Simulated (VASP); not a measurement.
# CdP (Pmma) in VASP: single point with PBE

Aim: the single point of CdP with PBE.

Everything below comes from runs of VASP 6.6.1. Logs are shortened: lines on timing, memory, paths and dates and some standing lists are left out, and cuts for length are marked.

## 1. The cell of the first run

Symmetry: Pmma, No. 51, orthorhombic system. Conventional cell: a = 4.960 Å, b = 3.283 Å, c = 5.065 Å, α = 90.00°, β = 90.00°, γ = 90.00°. Cd (site symmetry mm2) has 8 P at 3.01 to 3.04 Å and 6 Cd at 3.12 to 4.03 Å within 4.1 Å. P (site symmetry mm2) has 8 Cd at 3.01 to 3.04 Å and 6 P at 3.13 to 4.02 Å within 4.1 Å.

## 2. Single point, PBE

INCAR

```
SYSTEM = CdP
  PREC = Accurate
  ENCUT = 500
  EDIFF = 1E-6
  ISMEAR = 0
  SIGMA = 0.1
  LREAL = .False.
  LASPH = .True.
  NELM = 120
  ALGO = Normal
  ISIF = 2
  LWAVE = .False.
  LCHARG = .False.
  GGA = PE
  NBANDS = 25
  GGA_COMPAT = .False.
```

KPOINTS

```
regular mesh
0
Gamma
  4 6 4
  0 0 0
```

POSCAR

```
CdP
1.0
    4.9603057797      0.0000000000      0.0000000000
    0.0000000000      3.2825552954      0.0000000000
    0.0000000000      0.0000000000      5.0645138843
Cd P
2 2
Direct
    0.7500000000      0.0000000000      0.6870000000
    0.2500000000      0.0000000000      0.3130000000
    0.7500000000      0.5000000000      0.1880000000
    0.2500000000      0.5000000000      0.8120000000
```

Potentials or basis: VASP PAW PBE potentials, release 64 (Cd, P).

Started as:

```
cat potpaw_PBE.64/Cd/POTCAR potpaw_PBE.64/P/POTCAR > POTCAR
mpirun -np 1 vasp_std > vasp.out
```

OUTCAR:

```text
SYSTEM = CdP
   PREC = Accurate
   ENCUT = 500
   EDIFF = 1E-6
   ISMEAR = 0
   LREAL = .False.
   LASPH = .True.
   NELM = 120
   ISIF = 2
   GGA = PE

 ion  position               nearest neighbor table
   1  0.750  0.000  0.687-   3 3.01   3 3.01   3 3.02   3 3.02   4 3.04   4 3.04   4 3.04   4 3.04
                             2 3.12   2 3.12
   2  0.250  0.000  0.313-   4 3.01   4 3.01   4 3.02   4 3.02   3 3.04   3 3.04   3 3.04   3 3.04
                             1 3.12   1 3.12
   3  0.750  0.500  0.188-   1 3.01   1 3.01   1 3.02   1 3.02   2 3.04   2 3.04   2 3.04   2 3.04

   4  0.250  0.500  0.812-   2 3.01   2 3.01   2 3.02   2 3.02   1 3.04   1 3.04   1 3.04   1 3.04

  LATTYP: Found a simple orthorhombic cell.
 ALAT       =     3.2825552954
 B/A-ratio  =     1.5111111111
 C/A-ratio  =     1.5428571428

  Lattice vectors:

 A1 = (   0.0000000000,  -3.2825552954,   0.0000000000)
 A2 = (   4.9603057797,   0.0000000000,   0.0000000000)
 A3 = (   0.0000000000,   0.0000000000,   5.0645138843)

Analysis of symmetry for initial positions (statically):
=====================================================================
 Subroutine PRICEL returns:
 Original cell was already a primitive cell.

 Routine SETGRP: Setting up the symmetry group for a
 simple orthorhombic supercell.

 Subroutine GETGRP returns: Found  8 space group operations
 (whereof  4 operations were pure point group operations)
 out of a pool of  8 trial point group operations.

The static configuration has the point symmetry C_2h.
 The point group associated with its full space group is D_2h.

Analysis of symmetry for dynamics (positions and initial velocities):
=====================================================================
 Subroutine PRICEL returns:
 Original cell was already a primitive cell.

 Routine SETGRP: Setting up the symmetry group for a
 simple orthorhombic supercell.

 Subroutine GETGRP returns: Found  8 space group operations
 (whereof  4 operations were pure point group operations)
 out of a pool of  8 trial point group operations.

The dynamic configuration has the point symmetry C_2h.
 The point group associated with its full space group is D_2h.

 Subroutine INISYM returns: Found  8 space group operations
 (whereof  4 operations are pure point group operations),
 and found     1 'primitive' translations

----------------------------------------------------------------------------------------

                                     Primitive cell

  volume of cell :      82.4628

  direct lattice vectors                    reciprocal lattice vectors
     4.960305780  0.000000000  0.000000000     0.201600475  0.000000000  0.000000000
     0.000000000  3.282555295  0.000000000     0.000000000  0.304640717  0.000000000
     0.000000000  0.000000000  5.064513884     0.000000000  0.000000000  0.197452317

  length of vectors
     4.960305780  3.282555295  5.064513884     0.201600475  0.304640717  0.197452317

  position of ions in fractional coordinates (direct lattice)
     0.750000000  0.000000000  0.687000000
     0.250000000  0.000000000  0.313000000
     0.750000000  0.500000000  0.188000000
     0.250000000  0.500000000  0.812000000

  ion indices of the primitive-cell ions
   primitive index   ion index
                 1           1
                 2           2
                 3           3
                 4           4

----------------------------------------------------------------------------------------

 KPOINTS: regular mesh

Automatic generation of k-mesh.
 Grid dimensions read from file:
 generate k-points for:    4    6    4

 Generating k-lattice:

  Cartesian coordinates                     Fractional coordinates (reciprocal lattice)
     0.050400119  0.000000000  0.000000000     0.250000000  0.000000000  0.000000000
     0.000000000  0.050773453  0.000000000     0.000000000  0.166666667  0.000000000
     0.000000000  0.000000000  0.049363079     0.000000000  0.000000000  0.250000000

  Length of vectors
     0.050400119  0.050773453  0.049363079

  Shift w.r.t. Gamma in fractional coordinates (k-lattice)
     0.000000000  0.000000000  0.000000000

 Subroutine IBZKPT returns following result:
 ===========================================

 Found     36 irreducible k-points:

 Following reciprocal coordinates:
            Coordinates               Weight
  0.000000  0.000000  0.000000      1.000000
  0.250000  0.000000  0.000000      2.000000
  0.500000  0.000000  0.000000      1.000000
  0.000000  0.166667  0.000000      2.000000
  0.250000  0.166667  0.000000      4.000000
  0.500000  0.166667  0.000000      2.000000
[... 16 lines left out ...]
  0.250000  0.500000  0.250000      4.000000
  0.500000  0.500000  0.250000      2.000000
 [... further k-points ...]
   k-points           NKPTS =     36   k-points in BZ     NKDIM =     36   number of bands    NBANDS=     25
   number of dos      NEDOS =    301   number of ions     NIONS =      4
   total plane-waves  NPLWV =  34560
   dimension x,y,z NGX =    36 NGY =   24 NGZ =   40
   dimension x,y,z NGXF=    72 NGYF=   48 NGZF=   80
   ions per type =               2   2
   NGX,Y,Z   is equivalent  to a cutoff of  12.07, 12.15, 13.13 a.u.
   NGXF,Y,Z  is equivalent  to a cutoff of  24.13, 24.31, 26.26 a.u.
 SYSTEM =  CdP
   PREC   = accura    normal or accurate (medium, high low for compatibility)
   ISTART =      0    job   : 0-new  1-cont  2-samecut
   ICHARG =      2    charge: 1-file 2-atom 10-const
   ISPIN  =      1    spin polarized calculation?
   LNONCOLLINEAR =      F non collinear calculations
   LSORBIT =      F    spin-orbit coupling
   LASPH  =      T    aspherical Exc in radial PAW
   ENCUT  =  500.0 eV  36.75 Ry    6.06 a.u.   9.04  5.98  9.23*2*pi/ulx,y,z
   NELM   =    120;   NELMIN=  2; NELMDL= -5     # of ELM steps
   EDIFF  = 0.1E-05   stopping-criterion for ELM
   LREAL  =      F    real-space projection
   EDIFFG = 0.1E-04   stopping-criterion for IOM
   NSW    =      0    number of steps for IOM
   IBRION =     -1    ionic relax: 0-MD 1-quasi-New 2-CG
   NFREE  =      0    steps in history (QN), initial steepest desc. (CG)
   ISIF   =      2    stress and relaxation
   ISYM   =      2    0-nonsym 1-usesym 2-fastsym
   POTIM  = 0.5000    time-step for ionic-motion
   TEBEG  =    0.0;   TEEND  =   0.0 temperature during run
   PSTRESS=    0.0 pullay stress
   NELECT =      34.0000    total number of electrons
   NUPDOWN=      -1.0000    fix difference up-down
   EMIN   =  10.00;   EMAX   =-10.00  energy-range for DOS
   EFERMI =   0.00;   METHOD = LEGACY
   ISMEAR =     0;   SIGMA  =   0.10  broadening in eV -4-tet -1-fermi 0-gaus
   EFERMI_NEDOS =   21; number of points for ismear=-14 and -15
   IALGO  =     38    algorithm
   IMIX   =      4    mixing-type and parameters
     AMIX     =   0.40;   BMIX     =  1.00
     AMIX_MAG =   1.60;   BMIX_MAG =  1.00
  volume/ion in A,a.u.               =      20.62       139.12
  Fermi-wavevector in a.u.,A,eV,Ry     =   1.218471  2.302576 20.200169  1.484671
  Thomas-Fermi vector in A             =   2.353756
   LORBIT       =      0    0 simple, 1 ext, 2 COOP (PROOUT), +10 PAW based schemes
   GGA     = PE    functional components
   LHFCALC =     F    Hartree Fock is set to
   AEXX    =    0.0000 exact exchange contribution
   IVDW    =     0    specifies the selected vdW correction
   LEPSILON=     F    determine dielectric tensor
   LRPA    =     F    only Hartree local field effects (RPA)
 non-spin polarized calculation
 Gauss-broadening in eV      SIGMA  =   0.10
  energy-cutoff  :      500.00
  volume of cell :       82.46
 maximum number of plane-waves:      2112
   NGX = 19   NGY = 11   NGZ = 19

 number of electron      33.9999987 magnetization

 Free energy of the ion-electron system (eV)
  ---------------------------------------------------
  ext. energy  EPLUGINS =         0.00000000
  ---------------------------------------------------
  free energy    TOTEN  =       -10.21474850 eV

  energy without entropy =      -10.19906218  energy(sigma->0) =      -10.20690534

 E-fermi :   4.2639     XC(G=0): -10.5976

 val. band max:        4.2602048699   @ k =   0.0000   0.5000   0.0000
 cond. band min:       4.3182398526   @ k =   0.2500   0.1667   0.2500
 fundamental gap:      0.0580349827
 Fermi energy:         4.2639446088

 k-point     1 :       0.0000    0.0000    0.0000
  band No.  band energies     occupation
      1      -7.8114      2.00000
      2      -6.1931      2.00000
      3      -4.8473      2.00000
      4      -4.7651      2.00000
      5      -4.6310      2.00000
      6      -4.3500      2.00000
[... 17 lines left out ...]
     24      12.7594      0.00000
     25      13.6860      0.00000

 k-point     2 :       0.2500    0.0000    0.0000
  band No.  band energies     occupation
      1      -7.5200      2.00000
      2      -6.2881      2.00000
      3      -4.8163      2.00000
      4      -4.7159      2.00000
      5      -4.6034      2.00000
      6      -4.3957      2.00000
[... 17 lines left out ...]
     24      12.2134      0.00000
     25      12.9364      0.00000

 k-point     3 :       0.5000    0.0000    0.0000
  band No.  band energies     occupation
      1      -6.8112      2.00000
      2      -6.8112      2.00000
      3      -4.7467      2.00000
      4      -4.7467      2.00000
      5      -4.5202      2.00000
      6      -4.5202      2.00000
[... 552 lines left out ...]
 k-point    23 :       0.2500    0.5000    0.2500
  band No.  band energies     occupation
      1      -6.1352      2.00000
      2      -5.5131      2.00000
      3      -4.7061      2.00000
      4      -4.7040      2.00000
      5      -4.5377      2.00000
      6      -4.4446      2.00000
[... 17 lines left out ...]
     24       9.8233      0.00000
     25      11.5875      0.00000

 k-point    24 :       0.5000    0.5000    0.2500
  band No.  band energies     occupation
      1      -5.9297      2.00000
      2      -5.9297      2.00000
      3      -4.5872      2.00000
      4      -4.5872      2.00000
      5      -4.5249      2.00000
      6      -4.5249      2.00000
[... 17 lines left out ...]
     24       9.3623      0.00000
     25      13.7440      0.00000

 [... further k-points ...]

------------------------ aborting loop because EDIFF is reached ----------------------------------------

  FORCE on cell =-STRESS in cart. coord.  units (eV):
  Direction    XX          YY          ZZ          XY          YZ          ZX
  --------------------------------------------------------------------------------------
  -------------------------------------------------------------------------------------
  Total       -1.3879752     -1.7311884     -1.9014862      0.0000000      0.0000000     -0.0000000
  in kB      -26.9670865    -33.6354050    -36.9441345      0.0000000      0.0000000     -0.0000000
  external PRESSURE =     -32.5155420 kB  Pullay stress =       0.0000000 kB

 VOLUME and BASIS-vectors are now :
 -----------------------------------------------------------------------------
  energy-cutoff  :      500.00
  volume of cell :       82.46
      direct lattice vectors                 reciprocal lattice vectors
     4.960305780  0.000000000  0.000000000     0.201600475  0.000000000  0.000000000
     0.000000000  3.282555295  0.000000000     0.000000000  0.304640717  0.000000000
     0.000000000  0.000000000  5.064513884     0.000000000  0.000000000  0.197452317

 POSITION                                       TOTAL-FORCE (eV/Angst)
 -----------------------------------------------------------------------------------
      3.72023      0.00000      3.47932        -0.000000      0.000000      0.285039
      1.24008      0.00000      1.58519         0.000000      0.000000     -0.285039
      3.72023      1.64128      0.95213        -0.000000      0.000000     -0.022777
      1.24008      1.64128      4.11239        -0.000000     -0.000000      0.022777
 -----------------------------------------------------------------------------------
    total drift:                                0.000000      0.000000      0.000000

  FREE ENERGIE OF THE ION-ELECTRON SYSTEM (eV)
  ---------------------------------------------------
  free  energy   TOTEN  =       -10.2147484962 eV

  energy  without entropy=      -10.1990621838  energy(sigma->0) =      -10.20690534
```

It used 49 s of CPU time on 1 thread of Intel Xeon 8481C, with other jobs on the host.

Results:

- Free energy: -10.2147 eV
- Pressure: -3.3 GPa
- Largest force: 0.285 eV/Å
- Band gap on the k mesh: zero (bands 17 and 18 overlap by 2.97 eV)

Forces on the atoms (eV/Å):
```
Cd   0.000  0.000  0.285
Cd   0.000  0.000 -0.285
P    0.000  0.000 -0.023
P    0.000  0.000  0.023
```

Stress tensor (GPa, compression positive):
```
-2.70  0.00  0.00
 0.00 -3.36  0.00
 0.00  0.00 -3.69
```

Caveat: the cell stands under tension.

The gap in the log of VASP goes by the Fermi energy; the results here count the filled bands.